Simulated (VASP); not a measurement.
# MgSn2N2 (R-3m) in VASP: notebook

Runs on MgSn2N2. Level: PBE. Tasks: single point, relaxation of cell and atoms.

Program: VASP 6.6.1. These are calculated values, not measurements. Logs are shortened: lines on timing, memory, paths and dates and some standing lists are left out, and cuts for length are marked.

## (1) The cell of the first run

It takes space group R-3m (No. 166, trigonal). The conventional cell has a = 4.186 Å, b = 4.186 Å, c = 17.982 Å, α = 90.00°, β = 90.00°, γ = 120.00°. Mg (site symmetry -3m) has 2 N at 2.04 Å within 2.7 Å. Within 2.8 Å of Sn (site symmetry 3m) lie 4 N at 2.14 to 2.43 Å. N (site symmetry 3m) has 1 Mg at 2.04 Å and 4 Sn at 2.14 to 2.43 Å within 2.7 Å.

The cell was generated, and may not be a known phase.

## (2) Single point, PBE

INCAR reads:

```
PREC     = Accurate       # precision mode
ENCUT    = 520            # plane-wave cutoff, eV
EDIFF    = 1E-7           # SCF threshold, eV
ISMEAR   = 0              # smearing method
SIGMA    = 0.1            # smearing width, eV
LREAL    = F              # projectors in reciprocal space
LASPH    = T              # aspherical terms in the spheres
NELM     = 100            # most SCF steps
ALGO     = Normal         # electronic algorithm
ISIF     = 2              # what is computed and relaxed
LWAVE    = F              # write WAVECAR
LCHARG   = F              # write CHGCAR
GGA      = PE             # functional
NBANDS   = 28             # bands
```

KPOINTS reads:

```
Automatic mesh
0
Gamma
  6 6 6
```

POSCAR reads:

```
MgSn2N2
1.0
    2.0928873079      1.2083290506      5.9939003745
   -2.0928873079      1.2083290506      5.9939003745
    0.0000000000     -2.4166581012      5.9939003745
Mg Sn N
1 2 2
Direct
    0.0000000000      0.0000000000      0.0000000000
    0.2325907840      0.2325907840      0.2325907840
    0.7674092160      0.7674092160      0.7674092160
    0.1133871597      0.1133871597      0.1133871597
    0.8866128403      0.8866128403      0.8866128403
```

Potentials or basis: VASP PAW PBE potentials, release 64 (Mg, Sn_d, N).

Launch:

```console
> cat potpaw_PBE.64/Mg/POTCAR potpaw_PBE.64/Sn_d/POTCAR potpaw_PBE.64/N/POTCAR > POTCAR
> mpirun -np 1 vasp_std > vasp.out
```

OUTCAR:

```text
PREC = Accurate
   ENCUT = 520
   EDIFF = 1E-7
   ISMEAR = 0
   LREAL = F
   LASPH = T
   NELM = 100
   ISIF = 2
   GGA = PE

 ion  position               nearest neighbor table
   1  0.000  0.000  0.000-   4 2.04   5 2.04   3 3.02   3 3.02   2 3.02   2 3.02   3 3.02   2 3.02

   2  0.233  0.233  0.233-   4 2.14   5 2.43   5 2.43   5 2.43   1 3.02   1 3.02   1 3.02   3 3.39
                             3 3.39   3 3.39
   3  0.767  0.767  0.767-   5 2.14   4 2.43   4 2.43   4 2.43   1 3.02   1 3.02   1 3.02   2 3.39
                             2 3.39   2 3.39
   4  0.113  0.113  0.113-   1 2.04   2 2.14   3 2.43   3 2.43   3 2.43
   5  0.887  0.887  0.887-   1 2.04   3 2.14   2 2.43   2 2.43   2 2.43

  LATTYP: Found a trigonal (rhomboedric) cell.
 ALAT       =     6.4627453979
 COS(alpha) =     0.7902569447

  Lattice vectors:

 A1 = (   2.0928873079,   1.2083290506,   5.9939003745)
 A2 = (  -2.0928873079,   1.2083290506,   5.9939003745)
 A3 = (   0.0000000000,  -2.4166581012,   5.9939003745)

Analysis of symmetry for initial positions (statically):
=====================================================================
 Subroutine PRICEL returns:
 Original cell was already a primitive cell.

 Routine SETGRP: Setting up the symmetry group for a
 trigonal (rhombohedral) supercell.

 Subroutine GETGRP returns: Found 12 space group operations
 (whereof 12 operations were pure point group operations)
 out of a pool of 12 trial point group operations.

The static configuration has the point symmetry D_3d.

Analysis of symmetry for dynamics (positions and initial velocities):
=====================================================================
 Subroutine PRICEL returns:
 Original cell was already a primitive cell.

 Routine SETGRP: Setting up the symmetry group for a
 trigonal (rhombohedral) supercell.

 Subroutine GETGRP returns: Found 12 space group operations
 (whereof 12 operations were pure point group operations)
 out of a pool of 12 trial point group operations.

The dynamic configuration has the point symmetry D_3d.

 Subroutine INISYM returns: Found 12 space group operations
 (whereof 12 operations are pure point group operations),
 and found     1 'primitive' translations

----------------------------------------------------------------------------------------

                                     Primitive cell

  volume of cell :      90.9477

  direct lattice vectors                    reciprocal lattice vectors
     2.092887308  1.208329051  5.993900374     0.238904406  0.137931523  0.055612091
    -2.092887308  1.208329051  5.993900374    -0.238904406  0.137931523  0.055612091
     0.000000000 -2.416658101  5.993900374     0.000000000 -0.275863047  0.055612091

  length of vectors
     6.462745398  6.462745398  6.462745398     0.281412731  0.281412731  0.281412731

  position of ions in fractional coordinates (direct lattice)
     0.000000000  0.000000000  0.000000000
     0.232590784  0.232590784  0.232590784
     0.767409216  0.767409216  0.767409216
     0.113387160  0.113387160  0.113387160
     0.886612840  0.886612840  0.886612840

  ion indices of the primitive-cell ions
   primitive index   ion index
                 1           1
                 2           2
                 3           3
                 4           4
                 5           5

----------------------------------------------------------------------------------------

 KPOINTS: Automatic mesh

Automatic generation of k-mesh.
 Grid dimensions read from file:
 generate k-points for:    6    6    6

 Generating k-lattice:

  Cartesian coordinates                     Fractional coordinates (reciprocal lattice)
     0.039817401  0.022988587  0.009268682     0.166666667  0.000000000  0.000000000
    -0.039817401  0.022988587  0.009268682     0.000000000  0.166666667  0.000000000
     0.000000000 -0.045977174  0.009268682     0.000000000  0.000000000  0.166666667

  Length of vectors
     0.046902122  0.046902122  0.046902122

  Shift w.r.t. Gamma in fractional coordinates (k-lattice)
     0.000000000  0.000000000  0.000000000

 Subroutine IBZKPT returns following result:
 ===========================================

 Found     32 irreducible k-points:

 Following reciprocal coordinates:
            Coordinates               Weight
  0.000000  0.000000  0.000000      1.000000
  0.166667  0.000000  0.000000      6.000000
  0.333333  0.000000  0.000000      6.000000
  0.500000  0.000000  0.000000      3.000000
  0.166667  0.166667  0.000000      6.000000
  0.333333  0.166667  0.000000     12.000000
[... 16 lines left out ...]
  0.500000  0.500000  0.166667      6.000000
 -0.333333  0.500000  0.166667     12.000000
 [... further k-points ...]
   k-points           NKPTS =     32   k-points in BZ     NKDIM =     32   number of bands    NBANDS=     28
   number of dos      NEDOS =    301   number of ions     NIONS =      5
   total plane-waves  NPLWV = 110592
   dimension x,y,z NGX =    48 NGY =   48 NGZ =   48
   dimension x,y,z NGXF=    96 NGYF=   96 NGZF=   96
   ions per type =               1   2   2
   NGX,Y,Z   is equivalent  to a cutoff of  12.35, 12.35, 12.35 a.u.
   NGXF,Y,Z  is equivalent  to a cutoff of  24.69, 24.69, 24.69 a.u.
 SYSTEM =  unknown system
   PREC   = accura    normal or accurate (medium, high low for compatibility)
   ISTART =      0    job   : 0-new  1-cont  2-samecut
   ICHARG =      2    charge: 1-file 2-atom 10-const
   ISPIN  =      1    spin polarized calculation?
   LNONCOLLINEAR =      F non collinear calculations
   LSORBIT =      F    spin-orbit coupling
   LASPH  =      T    aspherical Exc in radial PAW
   ENCUT  =  520.0 eV  38.22 Ry    6.18 a.u.  12.02 12.02 12.02*2*pi/ulx,y,z
   NELM   =    100;   NELMIN=  2; NELMDL= -5     # of ELM steps
   EDIFF  = 0.1E-06   stopping-criterion for ELM
   LREAL  =      F    real-space projection
   EDIFFG = 0.1E-05   stopping-criterion for IOM
   NSW    =      0    number of steps for IOM
   IBRION =     -1    ionic relax: 0-MD 1-quasi-New 2-CG
   NFREE  =      0    steps in history (QN), initial steepest desc. (CG)
   ISIF   =      2    stress and relaxation
   ISYM   =      2    0-nonsym 1-usesym 2-fastsym
   POTIM  = 0.5000    time-step for ionic-motion
   TEBEG  =    0.0;   TEEND  =   0.0 temperature during run
   PSTRESS=    0.0 pullay stress
   NELECT =      40.0000    total number of electrons
   NUPDOWN=      -1.0000    fix difference up-down
   EMIN   =  10.00;   EMAX   =-10.00  energy-range for DOS
   EFERMI =   0.00;   METHOD = LEGACY
   ISMEAR =     0;   SIGMA  =   0.10  broadening in eV -4-tet -1-fermi 0-gaus
   EFERMI_NEDOS =   21; number of points for ismear=-14 and -15
   IALGO  =     38    algorithm
   IMIX   =      4    mixing-type and parameters
     AMIX     =   0.40;   BMIX     =  1.00
     AMIX_MAG =   1.60;   BMIX_MAG =  1.00
  volume/ion in A,a.u.               =      18.19       122.75
  Fermi-wavevector in a.u.,A,eV,Ry     =   1.244985  2.352681 21.088872  1.549988
  Thomas-Fermi vector in A             =   2.379228
   LORBIT       =      0    0 simple, 1 ext, 2 COOP (PROOUT), +10 PAW based schemes
   GGA     = PE    functional components
   LHFCALC =     F    Hartree Fock is set to
   AEXX    =    0.0000 exact exchange contribution
   IVDW    =     0    specifies the selected vdW correction
   LEPSILON=     F    determine dielectric tensor
   LRPA    =     F    only Hartree local field effects (RPA)
 non-spin polarized calculation
 Gauss-broadening in eV      SIGMA  =   0.10
  energy-cutoff  :      520.00
  volume of cell :       90.95
 maximum number of plane-waves:      2470
   NGX = 23   NGY = 23   NGZ = 23

 number of electron      40.0000002 magnetization

 Free energy of the ion-electron system (eV)
  ---------------------------------------------------
  ext. energy  EPLUGINS =         0.00000000
  ---------------------------------------------------
  free energy    TOTEN  =       -24.68951602 eV

  energy without entropy =      -24.68951602  energy(sigma->0) =      -24.68951602

 E-fermi :   6.4809     XC(G=0):  -9.9020

 val. band max:        6.1028292658   @ k =  -0.3333   0.3333   0.1667
 cond. band min:       6.8524061346   @ k =  -0.3333  -0.3333   0.1667
 fundamental gap:      0.7495768688
 Fermi energy:         6.4809046696

 k-point     1 :       0.0000    0.0000    0.0000
  band No.  band energies     occupation
      1     -15.3252      2.00000
      2     -15.3229      2.00000
      3     -15.3229      2.00000
      4     -15.3203      2.00000
      5     -15.3203      2.00000
      6     -15.2130      2.00000
[... 20 lines left out ...]
     27      13.0976      0.00000
     28      13.1109      0.00000

 k-point     2 :       0.1667    0.0000    0.0000
  band No.  band energies     occupation
      1     -15.3569      2.00000
      2     -15.3245      2.00000
      3     -15.3185      2.00000
      4     -15.3100      2.00000
      5     -15.2788      2.00000
      6     -15.2161      2.00000
[... 20 lines left out ...]
     27      12.1101      0.00000
     28      13.3262      0.00000

 k-point     3 :       0.3333    0.0000    0.0000
  band No.  band energies     occupation
      1     -15.3742      2.00000
      2     -15.3326      2.00000
      3     -15.3070      2.00000
      4     -15.2908      2.00000
      5     -15.2391      2.00000
      6     -15.2233      2.00000
[... 20 lines left out ...]
     27      12.1123      0.00000
     28      14.1756      0.00000

 k-point     4 :       0.5000    0.0000    0.0000
  band No.  band energies     occupation
      1     -15.3790      2.00000
      2     -15.3365      2.00000
      3     -15.3008      2.00000
      4     -15.2802      2.00000
      5     -15.2360      2.00000
      6     -15.2281      2.00000
[... 578 lines left out ...]
     27      12.8028      0.00000
     28      13.2771      0.00000

 k-point    23 :       0.5000    0.5000    0.1667
  band No.  band energies     occupation
      1     -15.3774      2.00000
      2     -15.3324      2.00000
      3     -15.3075      2.00000
      4     -15.2904      2.00000
      5     -15.2416      2.00000
      6     -15.2267      2.00000
[... 20 lines left out ...]
     27      12.5181      0.00000
     28      13.0984      0.00000

 k-point    24 :      -0.3333    0.5000    0.1667
  band No.  band energies     occupation
      1     -15.3739      2.00000
      2     -15.3406      2.00000
      3     -15.3051      2.00000
      4     -15.2814      2.00000
      5     -15.2409      2.00000
      6     -15.2301      2.00000
[... 20 lines left out ...]
     27      12.8629      0.00000
     28      13.0963      0.00000

 [... further k-points ...]

------------------------ aborting loop because EDIFF is reached ----------------------------------------

  FORCE on cell =-STRESS in cart. coord.  units (eV):
  Direction    XX          YY          ZZ          XY          YZ          ZX
  --------------------------------------------------------------------------------------
  -------------------------------------------------------------------------------------
  Total       -0.1045600     -0.1045600     -0.1487266      0.0000000      0.0000000      0.0000000
  in kB       -1.8419773     -1.8419773     -2.6200374      0.0000000      0.0000000      0.0000000
  external PRESSURE =      -2.1013307 kB  Pullay stress =       0.0000000 kB

 VOLUME and BASIS-vectors are now :
 -----------------------------------------------------------------------------
  energy-cutoff  :      520.00
  volume of cell :       90.95
      direct lattice vectors                 reciprocal lattice vectors
     2.092887308  1.208329051  5.993900374     0.238904406  0.137931523  0.055612091
    -2.092887308  1.208329051  5.993900374    -0.238904406  0.137931523  0.055612091
     0.000000000 -2.416658101  5.993900374     0.000000000 -0.275863047  0.055612091

 POSITION                                       TOTAL-FORCE (eV/Angst)
 -----------------------------------------------------------------------------------
      0.00000      0.00000      0.00000         0.000000     -0.000000      0.000000
      0.00000      0.00000      4.18238         0.000000     -0.000000      0.054084
      0.00000      0.00000     13.79932         0.000000      0.000000     -0.054084
      0.00000      0.00000      2.03889         0.000000     -0.000000     -0.005368
      0.00000      0.00000     15.94281         0.000000     -0.000000      0.005368
 -----------------------------------------------------------------------------------
    total drift:                               -0.000000     -0.000000      0.000000

  FREE ENERGIE OF THE ION-ELECTRON SYSTEM (eV)
  ---------------------------------------------------
  free  energy   TOTEN  =       -24.6895160202 eV

  energy  without entropy=      -24.6895160159  energy(sigma->0) =      -24.68951602
```

It took 86 s on 1 thread of Intel Xeon 6975P-C (Granite Rapids), shared host; peak memory 0.36 GiB.

What came out:

* Free energy: -24.6895 eV
* Pressure: -0.2 GPa
* Largest force: 0.054 eV/Å
* Band gap on the k mesh: 0.75 eV (least direct gap 0.87 eV)

Forces in eV/Å, atoms in the order of the input:
```
Mg   0.000  0.000  0.000
Sn   0.000  0.000  0.054
Sn   0.000  0.000 -0.054
N    0.000  0.000 -0.005
N    0.000  0.000  0.005
```

Stress tensor (GPa, compression positive):
```
-0.18  0.00  0.00
 0.00 -0.18  0.00
 0.00  0.00 -0.26
```

Levels at points of the mesh, in eV from the valence-band top:
```csv
k point,band 16,band 17,band 18,band 19,band 20,band 21,band 22,band 23,band 24,band 25
"(0.00, 0.00, 0.00)",-3.42,-3.42,-2.04,-2.04,-0.19,2.96,3.12,3.12,3.63,3.63
"(0.50, 0.00, 0.00)",-4.16,-3.42,-2.68,-1.57,-0.85,1.75,2.34,3.51,4.56,5.17
"(0.50, 0.50, 0.00)",-3.74,-3.66,-2.45,-1.43,-0.02,0.86,2.11,3.81,4.01,5.51
"(0.50, 0.50, 0.50)",-3.47,-3.29,-1.95,-1.95,-1.42,0.81,2.44,2.44,4.75,4.93
```

Caveat: semilocal functionals underestimate gaps, and a narrow one can read as zero; spin-orbit coupling is left out, which moves the levels of the heavy elements. A k mesh can miss the band edges.

(Continued in part 2 of 2.)
